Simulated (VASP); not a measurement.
Input of a VASP 6.6.1 run:

File INCAR:

```
SYSTEM = GdRe
ALGO     = All            ! electronic algorithm
EDIFF    = 1E-6           ! SCF threshold, eV
ENCUT    = 690            ! plane-wave cutoff, eV
GGA      = PE             ! functional
GGA_COMPAT= .FALSE.      
ISEARCH  = 1            
ISIF     = 2              ! what is computed and relaxed
ISMEAR   = 0              ! smearing method
ISPIN    = 2              ! spin polarisation
KPAR     = 4            
LASPH    = .TRUE.         ! aspherical terms in the spheres
LCHARG   = .TRUE.         ! write CHGCAR
LDAU     = .TRUE.         ! DFT+U
LDAUJ    = 0 0          
LDAUL    = 3 -1           ! shell
LDAUPRINT= 1            
LDAUTYPE = 2            
LDAUU    = 6 0            ! U, eV
LMAXMIX  = 6              ! l up to which the mixer works
LORBIT   = 11             ! projections on sites
LREAL    = .FALSE.        ! projectors in reciprocal space
LVHAR    = .TRUE.       
LWAVE    = .FALSE.        ! write WAVECAR
MAGMOM   = 7.77 -0.26     ! initial moments
NBANDS   = 24             ! bands
NELM     = 300            ! most SCF steps
PREC     = Accurate       ! precision mode
SIGMA    = 0.05           ! smearing width, eV
```

KPOINTS

```
k-points
0
G
  8 8 8
  0 0 0
```

POSCAR

```
GdRe
1.0
    3.4104403042      0.0000000000      0.0000000000
    0.0000000000      3.4104403042      0.0000000000
    0.0000000000      0.0000000000      3.4104403042
Gd Re
1 1
Direct
    0.0000000000      0.0000000000      0.0000000000
    0.5000000000      0.5000000000      0.5000000000
```

Potentials or basis: VASP PAW PBE potentials, release 64 (Gd, Re).

Command:

```sh
$ cat potpaw_PBE.64/Gd/POTCAR potpaw_PBE.64/Re/POTCAR > POTCAR
$ mpirun -np 4 vasp_std > vasp.out
```

What does it give for the pressure?

7.5 GPa.

What does it give for the site moments?

Gd +6.92; Re -0.22 μB.

What does it give for the net moment?

7.00 μB per cell.

Eigenvalues of the final occupation matrices:
| site | spin | trace | eigenvalues |
| --- | --- | --- | --- |
| site 1 f | 1 | 6.92 | 0.99 0.99 0.99 0.99 0.99 0.99 0.99 |
| site 1 f | 2 | 0.04 | 0.00 0.00 0.00 0.01 0.01 0.01 0.01 |

Caveat: the cell stands under pressure; spin-orbit coupling is left out, which moves the levels of the heavy elements.

Time and hardware: the PBE+U single point behind this (2 atoms in its input) took 3.3 min of wall time on 4 MPI ranks of AMD EPYC 7R43 (Zen 3). The host was shared with other jobs.
